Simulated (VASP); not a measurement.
# NbTe (Pm-3m) in VASP: a series of runs

NbTe is run at these levels: PBE; tasks: single point.

Program: VASP 6.6.1. These are calculated values, not measurements. Logs are shortened: lines on timing, memory, paths and dates and some standing lists are left out, and cuts for length are marked.

## Step 1: The cell of the first run

It takes space group Pm-3m (No. 221, cubic). Conventional cell: a = 3.426 Å, b = 3.426 Å, c = 3.426 Å, α = 90.00°, β = 90.00°, γ = 90.00°. Nb (site symmetry m-3m) has 8 Te at 2.97 Å and 6 Nb at 3.43 Å within 3.9 Å. Te (site symmetry m-3m) has 8 Nb at 2.97 Å and 6 Te at 3.43 Å within 3.9 Å.

## Step 2: Single point, PBE

The input, INCAR:

```
SYSTEM = NbTe
PREC = Accurate
ENCUT = 500
EDIFF = 1E-6
ISMEAR = 0
SIGMA = 0.018000000000000002
LREAL = .FALSE.
LASPH = .TRUE.
NELM = 120
ALGO = Normal
ISIF = 2
LWAVE = .FALSE.
LCHARG = .FALSE.
GGA = PE
NBANDS = 16
GGA_COMPAT = .FALSE.
```

The input, KPOINTS:

```
Automatic mesh
0
G
  8 8 8
  0 0 0
```

The input, POSCAR:

```
NbTe
1.0
    3.4257000000      0.0000000000      0.0000000000
    0.0000000000      3.4257000000      0.0000000000
    0.0000000000      0.0000000000      3.4257000000
Nb Te
1 1
Direct
    0.5000000000      0.5000000000      0.5000000000
    0.0000000000      0.0000000000      0.0000000000
```

Potentials or basis: VASP PAW PBE potentials, release 64 (Nb_sv, Te).

Command:

```sh
$ cat potpaw_PBE.64/Nb_sv/POTCAR potpaw_PBE.64/Te/POTCAR > POTCAR
$ mpirun -np 1 vasp_std > vasp.out
```

OUTCAR:

```text
SYSTEM = NbTe
   PREC = Accurate
   ENCUT = 500
   EDIFF = 1E-6
   ISMEAR = 0
   LREAL = .FALSE.
   LASPH = .TRUE.
   NELM = 120
   ISIF = 2
   GGA = PE

 ion  position               nearest neighbor table
   1  0.500  0.500  0.500-   2 2.97   2 2.97   2 2.97   2 2.97   2 2.97   2 2.97   2 2.97   2 2.97

   2  0.000  0.000  0.000-   1 2.97   1 2.97   1 2.97   1 2.97   1 2.97   1 2.97   1 2.97   1 2.97

  LATTYP: Found a simple cubic cell.
 ALAT       =     3.4257000000

  Lattice vectors:

 A1 = (   3.4257000000,   0.0000000000,   0.0000000000)
 A2 = (   0.0000000000,   3.4257000000,   0.0000000000)
 A3 = (   0.0000000000,   0.0000000000,   3.4257000000)

Analysis of symmetry for initial positions (statically):
=====================================================================
 Subroutine PRICEL returns:
 Original cell was already a primitive cell.

 Routine SETGRP: Setting up the symmetry group for a
 simple cubic supercell.

 Subroutine GETGRP returns: Found 48 space group operations
 (whereof 48 operations were pure point group operations)
 out of a pool of 48 trial point group operations.

The static configuration has the point symmetry O_h .

Analysis of symmetry for dynamics (positions and initial velocities):
=====================================================================
 Subroutine PRICEL returns:
 Original cell was already a primitive cell.

 Routine SETGRP: Setting up the symmetry group for a
 simple cubic supercell.

 Subroutine GETGRP returns: Found 48 space group operations
 (whereof 48 operations were pure point group operations)
 out of a pool of 48 trial point group operations.

The dynamic configuration has the point symmetry O_h .

 Subroutine INISYM returns: Found 48 space group operations
 (whereof 48 operations are pure point group operations),
 and found     1 'primitive' translations

----------------------------------------------------------------------------------------

                                     Primitive cell

  volume of cell :      40.2020

  direct lattice vectors                    reciprocal lattice vectors
     3.425700000  0.000000000  0.000000000     0.291911142  0.000000000  0.000000000
     0.000000000  3.425700000  0.000000000     0.000000000  0.291911142  0.000000000
     0.000000000  0.000000000  3.425700000     0.000000000  0.000000000  0.291911142

  length of vectors
     3.425700000  3.425700000  3.425700000     0.291911142  0.291911142  0.291911142

  position of ions in fractional coordinates (direct lattice)
     0.500000000  0.500000000  0.500000000
     0.000000000  0.000000000  0.000000000

  ion indices of the primitive-cell ions
   primitive index   ion index
                 1           1
                 2           2

----------------------------------------------------------------------------------------

 KPOINTS: Automatic mesh

Automatic generation of k-mesh.
 Grid dimensions read from file:
 generate k-points for:    8    8    8

 Generating k-lattice:

  Cartesian coordinates                     Fractional coordinates (reciprocal lattice)
     0.036488893  0.000000000  0.000000000     0.125000000  0.000000000  0.000000000
     0.000000000  0.036488893  0.000000000     0.000000000  0.125000000  0.000000000
     0.000000000  0.000000000  0.036488893     0.000000000  0.000000000  0.125000000

  Length of vectors
     0.036488893  0.036488893  0.036488893

  Shift w.r.t. Gamma in fractional coordinates (k-lattice)
     0.000000000  0.000000000  0.000000000

 Subroutine IBZKPT returns following result:
 ===========================================

 Found     35 irreducible k-points:

 Following reciprocal coordinates:
            Coordinates               Weight
  0.000000  0.000000  0.000000      1.000000
  0.125000  0.000000  0.000000      6.000000
  0.250000  0.000000  0.000000      6.000000
  0.375000  0.000000  0.000000      6.000000
  0.500000  0.000000  0.000000      3.000000
  0.125000  0.125000  0.000000     12.000000
[... 16 lines left out ...]
  0.375000  0.375000  0.125000     24.000000
  0.500000  0.375000  0.125000     24.000000
 [... further k-points ...]
   k-points           NKPTS =     35   k-points in BZ     NKDIM =     35   number of bands    NBANDS=     16
   number of dos      NEDOS =    301   number of ions     NIONS =      2
   total plane-waves  NPLWV =  21952
   dimension x,y,z NGX =    28 NGY =   28 NGZ =   28
   dimension x,y,z NGXF=    56 NGYF=   56 NGZF=   56
   ions per type =               1   1
   NGX,Y,Z   is equivalent  to a cutoff of  13.59, 13.59, 13.59 a.u.
   NGXF,Y,Z  is equivalent  to a cutoff of  27.18, 27.18, 27.18 a.u.
 SYSTEM =  NbTe
   PREC   = accura    normal or accurate (medium, high low for compatibility)
   ISTART =      0    job   : 0-new  1-cont  2-samecut
   ICHARG =      2    charge: 1-file 2-atom 10-const
   ISPIN  =      1    spin polarized calculation?
   LNONCOLLINEAR =      F non collinear calculations
   LSORBIT =      F    spin-orbit coupling
   LASPH  =      T    aspherical Exc in radial PAW
   ENCUT  =  500.0 eV  36.75 Ry    6.06 a.u.   6.25  6.25  6.25*2*pi/ulx,y,z
   NELM   =    120;   NELMIN=  2; NELMDL= -5     # of ELM steps
   EDIFF  = 0.1E-05   stopping-criterion for ELM
   LREAL  =      F    real-space projection
   EDIFFG = 0.1E-04   stopping-criterion for IOM
   NSW    =      0    number of steps for IOM
   IBRION =     -1    ionic relax: 0-MD 1-quasi-New 2-CG
   NFREE  =      0    steps in history (QN), initial steepest desc. (CG)
   ISIF   =      2    stress and relaxation
   ISYM   =      2    0-nonsym 1-usesym 2-fastsym
   POTIM  = 0.5000    time-step for ionic-motion
   TEBEG  =    0.0;   TEEND  =   0.0 temperature during run
   PSTRESS=    0.0 pullay stress
   NELECT =      19.0000    total number of electrons
   NUPDOWN=      -1.0000    fix difference up-down
   EMIN   =  10.00;   EMAX   =-10.00  energy-range for DOS
   EFERMI =   0.00;   METHOD = LEGACY
   ISMEAR =     0;   SIGMA  =   0.02  broadening in eV -4-tet -1-fermi 0-gaus
   EFERMI_NEDOS =   21; number of points for ismear=-14 and -15
   IALGO  =     38    algorithm
   IMIX   =      4    mixing-type and parameters
     AMIX     =   0.40;   BMIX     =  1.00
     AMIX_MAG =   1.60;   BMIX_MAG =  1.00
  volume/ion in A,a.u.               =      20.10       135.65
  Fermi-wavevector in a.u.,A,eV,Ry     =   1.275195  2.409770 22.124747  1.626123
  Thomas-Fermi vector in A             =   2.407921
   LORBIT       =      0    0 simple, 1 ext, 2 COOP (PROOUT), +10 PAW based schemes
   GGA     = PE    functional components
   LHFCALC =     F    Hartree Fock is set to
   AEXX    =    0.0000 exact exchange contribution
   IVDW    =     0    specifies the selected vdW correction
   LEPSILON=     F    determine dielectric tensor
   LRPA    =     F    only Hartree local field effects (RPA)
 non-spin polarized calculation
 Gauss-broadening in eV      SIGMA  =   0.02
  energy-cutoff  :      500.00
  volume of cell :       40.20
 maximum number of plane-waves:      1064
 NGX is ok and might be reduce to    28

 number of electron      18.9999999 magnetization

 Free energy of the ion-electron system (eV)
  ---------------------------------------------------
  ext. energy  EPLUGINS =         0.00000000
  ---------------------------------------------------
  free energy    TOTEN  =       -13.48733682 eV

  energy without entropy =      -13.48694448  energy(sigma->0) =      -13.48714065

 E-fermi :  12.0640     XC(G=0): -11.8082

 val. band max:       12.0520230382   @ k =   0.2500   0.1250   0.1250
 cond. band min:      12.0749152493   @ k =   0.2500   0.0000   0.0000
 fundamental gap:      0.0228922111
 Fermi energy:        12.0640315828

 k-point     1 :       0.0000    0.0000    0.0000
  band No.  band energies     occupation
      1     -43.2004      2.00000
      2     -19.2128      2.00000
      3     -19.2128      2.00000
      4     -19.2128      2.00000
      5      -2.3069      2.00000
      6       9.4121      2.00000
[... 8 lines left out ...]
     15      20.2356      0.00000
     16      20.2356      0.00000

 k-point     2 :       0.1250    0.0000    0.0000
  band No.  band energies     occupation
      1     -43.1986      2.00000
      2     -19.2426      2.00000
      3     -19.2098      2.00000
      4     -19.2098      2.00000
      5      -2.1207      2.00000
      6       8.4531      2.00000
[... 8 lines left out ...]
     15      19.4404      0.00000
     16      20.7823      0.00000

 k-point     3 :       0.2500    0.0000    0.0000
  band No.  band energies     occupation
      1     -43.1942      2.00000
      2     -19.3136      2.00000
      3     -19.2023      2.00000
      4     -19.2023      2.00000
      5      -1.6052      2.00000
      6       6.5959      2.00000
[... 8 lines left out ...]
     15      18.0736      0.00000
     16      22.4568      0.00000

 k-point     4 :       0.3750    0.0000    0.0000
  band No.  band energies     occupation
      1     -43.1898      2.00000
      2     -19.3837      2.00000
      3     -19.1948      2.00000
      4     -19.1948      2.00000
      5      -0.9342      2.00000
      6       4.9591      2.00000
[... 8 lines left out ...]
     15      17.7378      0.00000
     16      20.4924      0.00000
[... 324 lines left out ...]
 k-point    22 :       0.5000    0.2500    0.1250
  band No.  band energies     occupation
      1     -43.1801      2.00000
      2     -19.3903      2.00000
      3     -19.2823      2.00000
      4     -19.2107      2.00000
      5      -0.1890      2.00000
      6       5.2713      2.00000
[... 8 lines left out ...]
     15      19.0014      0.00000
     16      19.9709      0.00000

 k-point    23 :       0.3750    0.3750    0.1250
  band No.  band energies     occupation
      1     -43.1776      2.00000
      2     -19.3535      2.00000
      3     -19.3494      2.00000
      4     -19.2074      2.00000
      5      -0.0937      2.00000
      6       6.2230      2.00000
[... 8 lines left out ...]
     15      19.7261      0.00000
     16      20.8009      0.00000

 k-point    24 :       0.5000    0.3750    0.1250
  band No.  band energies     occupation
      1     -43.1758      2.00000
      2     -19.3782      2.00000
      3     -19.3467      2.00000
      4     -19.2048      2.00000
      5       0.0687      2.00000
      6       5.9924      2.00000
[... 8 lines left out ...]
     15      19.5860      0.00000
     16      20.3490      0.00000

 [... further k-points ...]
[... 5 lines left out ...]
  --------------------------------------------------------------------------------------
  -------------------------------------------------------------------------------------
  Total       -0.0863193     -0.0863193     -0.0863193      0.0000000      0.0000000     -0.0000000
  in kB       -3.4400945     -3.4400945     -3.4400945      0.0000000      0.0000000     -0.0000000
  external PRESSURE =      -3.4400945 kB  Pullay stress =       0.0000000 kB

 VOLUME and BASIS-vectors are now :
 -----------------------------------------------------------------------------
  energy-cutoff  :      500.00
  volume of cell :       40.20
      direct lattice vectors                 reciprocal lattice vectors
     3.425700000  0.000000000  0.000000000     0.291911142  0.000000000  0.000000000
     0.000000000  3.425700000  0.000000000     0.000000000  0.291911142  0.000000000
     0.000000000  0.000000000  3.425700000     0.000000000  0.000000000  0.291911142

 POSITION                                       TOTAL-FORCE (eV/Angst)
 -----------------------------------------------------------------------------------
      1.71285      1.71285      1.71285         0.000000      0.000000      0.000000
      0.00000      0.00000      0.00000         0.000000      0.000000      0.000000
 -----------------------------------------------------------------------------------
    total drift:                                0.000000      0.000000      0.000000

  FREE ENERGIE OF THE ION-ELECTRON SYSTEM (eV)
  ---------------------------------------------------
  free  energy   TOTEN  =       -13.4873368236 eV

  energy  without entropy=      -13.4869444799  energy(sigma->0) =      -13.48714065
```

Run time: 19 s. Hardware: 1 thread of Intel Xeon 8481C, shared host; peak memory 0.17 GiB.

What came out:

| Item | Value |
| --- | --- |
| Free energy | -13.4873 eV |
| Pressure | -0.3 GPa |
| Band gap on the k mesh | zero (an odd number of electrons rules out a gap without spin polarisation) |

Levels at points of the mesh, in eV from the Fermi level:
```
           k point  band 5  band 6  band 7  band 8  band 9  band 10  band 11  band 12  band 13  band 14
(0.00, 0.00, 0.00)  -14.37   -2.65   -2.65   -1.20   -1.20    -1.20     1.07     1.07     1.07     3.56
(0.50, 0.00, 0.00)  -12.63   -7.81   -2.80   -2.80   -1.90     1.22     2.28     4.52     4.79     4.79
(0.50, 0.50, 0.00)  -12.05   -5.54   -5.54   -2.61   -0.35    -0.35     0.61     1.21     2.50     4.05
(0.50, 0.50, 0.50)  -10.29   -6.42   -6.42   -6.42    2.06     2.06     2.06     2.61     2.61     4.83
```

Caveat: spin-orbit coupling is left out, which moves the levels of the heavy elements; an odd number of electrons without spin polarisation forces a metal; a magnetic or distorted state may lie lower.

(Continued in part 2 of 2.)

The gap in the log of VASP goes by the Fermi energy; the results here count the filled bands.